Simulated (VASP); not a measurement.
# AgI (P6_3mc) in VASP: notebook, part 2 of 2

VASP 6.6.1. The steps go on from the part before.

### Step 6. Single point, LDA

This run uses another cell than the first one, of 35.67 Å³/atom.

INCAR reads:

```
SYSTEM = AgI
ALGO = Normal
EDIFF = 1E-6
ENCUT = 500
GGA_COMPAT = .FALSE.
ISIF = 2
ISMEAR = -1
LASPH = .TRUE.
LCHARG = .TRUE.
LELF = .TRUE.
LREAL = .FALSE.
LVHAR = .TRUE.
LWAVE = .FALSE.
NBANDS = 26
NELM = 120
PREC = Accurate
SIGMA = 0.05
```

KPOINTS reads:

```
k-points
0
G
  7 7 4
  0 0 0
```

POSCAR reads:

```
AgI
1.0
    4.6504016635      0.0000000000      0.0000000000
   -2.3252008318      4.0273659785      0.0000000000
    0.0000000000      0.0000000000      7.6189587167
I Ag
2 2
Direct
    0.3333333333      0.6666666667      0.5000000000
    0.6666666667      0.3333333333      0.0000000000
    0.3333333333      0.6666666667      0.1300000000
    0.6666666667      0.3333333333      0.6300000000
```

Potentials or basis: VASP PAW LDA potentials, release 64 (I, Ag).

Started as:

```bash
cat potpaw_LDA.64/I/POTCAR potpaw_LDA.64/Ag/POTCAR > POTCAR
mpirun -np 1 vasp_std > vasp.out
```

OUTCAR:

```text
SYSTEM = AgI
   EDIFF = 1E-6
   ENCUT = 500
   ISIF = 2
   ISMEAR = -1
   LASPH = .TRUE.
   LREAL = .FALSE.
   NELM = 120
   PREC = Accurate

 ion  position               nearest neighbor table
   1  0.333  0.667  0.500-   3 2.82   4 2.86   4 2.86   4 2.86
   2  0.667  0.333  0.000-   4 2.82   3 2.86   3 2.86   3 2.86
   3  0.333  0.667  0.130-   1 2.82   2 2.86   2 2.86   2 2.86
   4  0.667  0.333  0.630-   2 2.82   1 2.86   1 2.86   1 2.86

  LATTYP: Found a hexagonal cell.
 ALAT       =     4.6504016635
 C/A-ratio  =     1.6383442266

  Lattice vectors:

 A1 = (   4.6504016635,   0.0000000000,   0.0000000000)
 A2 = (  -2.3252008318,   4.0273659785,   0.0000000000)
 A3 = (   0.0000000000,   0.0000000000,   7.6189587167)

Analysis of symmetry for initial positions (statically):
=====================================================================
 Subroutine PRICEL returns:
 Original cell was already a primitive cell.

 Routine SETGRP: Setting up the symmetry group for a
 hexagonal supercell.

 Subroutine GETGRP returns: Found 12 space group operations
 (whereof  6 operations were pure point group operations)
 out of a pool of 24 trial point group operations.

[... 168 lines left out ...]

 val. band max:        2.4476700296   @ k =   0.0000   0.0000   0.0000
 cond. band min:       3.5692458316   @ k =   0.0000   0.0000   0.0000
 fundamental gap:      1.1215758021
 Fermi energy:         3.0428046571

 k-point     1 :       0.0000    0.0000    0.0000
  band No.  band energies     occupation
      1     -10.1832      2.00000
      2      -9.9171      2.00000
      3      -1.5949      2.00000
      4      -1.5301      2.00000
      5      -1.5204      2.00000
      6      -1.5204      2.00000
[... 685 lines left out ...]
     25       9.9234      0.00000
     26       9.9234      0.00000

------------------------ aborting loop because EDIFF is reached ----------------------------------------

  FORCE on cell =-STRESS in cart. coord.  units (eV):
  Direction    XX          YY          ZZ          XY          YZ          ZX
  --------------------------------------------------------------------------------------
  -------------------------------------------------------------------------------------
  Total       -3.0708516     -3.0708516     -2.8647182      0.0000000      0.0000000      0.0000000
  in kB      -34.4796013    -34.4796013    -32.1651299      0.0000000      0.0000000      0.0000000
  external PRESSURE =     -33.7081108 kB  Pullay stress =       0.0000000 kB

 VOLUME and BASIS-vectors are now :
 -----------------------------------------------------------------------------
  energy-cutoff  :      500.00
  volume of cell :      142.69
      direct lattice vectors                 reciprocal lattice vectors
     4.650401664  0.000000000  0.000000000     0.215035189  0.124150624  0.000000000
    -2.325200832  4.027365978  0.000000000     0.000000000  0.248301248  0.000000000
     0.000000000  0.000000000  7.618958717     0.000000000  0.000000000  0.131251531

 POSITION                                       TOTAL-FORCE (eV/Angst)
 -----------------------------------------------------------------------------------
     -0.00000      2.68491      3.80948        -0.000000      0.000000      0.064578
      2.32520      1.34246      0.00000         0.000000      0.000000      0.064578
     -0.00000      2.68491      0.99046        -0.000000      0.000000     -0.064578
      2.32520      1.34246      4.79994         0.000000      0.000000     -0.064578
 -----------------------------------------------------------------------------------
    total drift:                                0.000000     -0.000000     -0.000505

  FREE ENERGIE OF THE ION-ELECTRON SYSTEM (eV)
  ---------------------------------------------------
  free  energy   TOTEN  =       -12.0713549243 eV

  energy  without entropy=      -12.0713545763  energy(sigma->0) =      -12.07135475
```

OSZICAR:

```text
N       E                     dE             d eps       ncg     rms          rms(c)
DAV:   1     0.198170264456E+03    0.19817E+03   -0.15297E+04  1248   0.115E+03
DAV:   2    -0.160030653918E+01   -0.19977E+03   -0.19173E+03  1392   0.232E+02
DAV:   3    -0.120681834614E+02   -0.10468E+02   -0.10400E+02  1484   0.521E+01
DAV:   4    -0.122699454700E+02   -0.20176E+00   -0.20165E+00  1618   0.715E+00
DAV:   5    -0.122717320335E+02   -0.17866E-02   -0.17864E-02  1456   0.717E-01    0.681E+00
DAV:   6    -0.120812240611E+02    0.19051E+00   -0.67924E-01  1286   0.874E+00    0.501E+00
DAV:   7    -0.120746963759E+02    0.65277E-02   -0.10948E-01  1294   0.154E+00    0.202E+00
DAV:   8    -0.120714763176E+02    0.32201E-02   -0.73988E-03  1308   0.781E-01    0.265E-01
DAV:   9    -0.120713440772E+02    0.13224E-03   -0.16445E-03  1404   0.406E-01    0.535E-02
DAV:  10    -0.120713490203E+02   -0.49431E-05   -0.54348E-05  1334   0.768E-02    0.297E-02
DAV:  11    -0.120713565234E+02   -0.75031E-05   -0.27594E-05  1346   0.413E-02    0.188E-02
DAV:  12    -0.120713546359E+02    0.18875E-05   -0.68504E-06  1310   0.283E-02    0.975E-03
DAV:  13    -0.120713549243E+02   -0.28843E-06   -0.24381E-06  1166   0.602E-03
   1 F= -.12071355E+02 E0= -.12071355E+02  d E =-.348042E-06
```

Wall time 85 s (1 thread of Intel Xeon 8259CL, shared host); peak memory 0.25 GiB.

Results:

```
Free energy            : -12.0714 eV
Pressure               : -3.4 GPa
Largest force          : 0.065 eV/Å
Band gap on the k mesh : 1.12 eV
```

Forces in eV/Å, atoms in the order of the input:
```
I    0.000  0.000  0.065
I    0.000  0.000  0.065
Ag   0.000  0.000 -0.065
Ag   0.000  0.000 -0.065
```

Caveat: the cell stands under tension; spin-orbit coupling is left out, which moves the levels of the heavy elements. LDA gaps usually lie below the measured ones, often by a third to a half.

### Step 7. Overview

| level | potentials or basis | cell | gap on the mesh (eV) | pressure (GPa) | largest force (eV/Å) |
| --- | --- | --- | --- | --- | --- |
| PBE | VASP PAW PBE potentials, release 64 (I, Ag) | a = 4.559, b = 4.559, c = 7.470 Å, angles 90.0, 90.0, 120.0°, 4 atoms | 1.38 | 2.5 | 0.09 |
| LDA | VASP PAW LDA potentials, release 64 (I, Ag) | a = 4.590, b = 4.590, c = 7.520 Å, angles 90.0, 90.0, 120.0°, 4 atoms | 1.12 | -2.4 | 0.08 |
| LDA | VASP PAW LDA potentials, release 64 (I, Ag) | a = 4.620, b = 4.620, c = 7.570 Å, angles 90.0, 90.0, 120.0°, 4 atoms | 1.12 | -2.9 | 0.07 |
| PBE | VASP PAW PBE potentials, release 64 (I, Ag) | a = 4.620, b = 4.620, c = 7.570 Å, angles 90.0, 90.0, 120.0°, 4 atoms | 1.38 | 1.1 | 0.07 |
| LDA | VASP PAW LDA potentials, release 64 (I, Ag) | a = 4.650, b = 4.650, c = 7.619 Å, angles 90.0, 90.0, 120.0°, 4 atoms | 1.12 | -3.4 | 0.06 |

Alike in all rows: task single point; no spin polarisation; k mesh 7 × 7 × 4; cutoff (eV) 500; smearing fermi-dirac 0.05 eV.

Caveats: spin-orbit coupling is left out, which moves the levels of the heavy elements; the cell stands under tension (at least some runs).

Absolute energies hang on the potentials; compare differences alone.
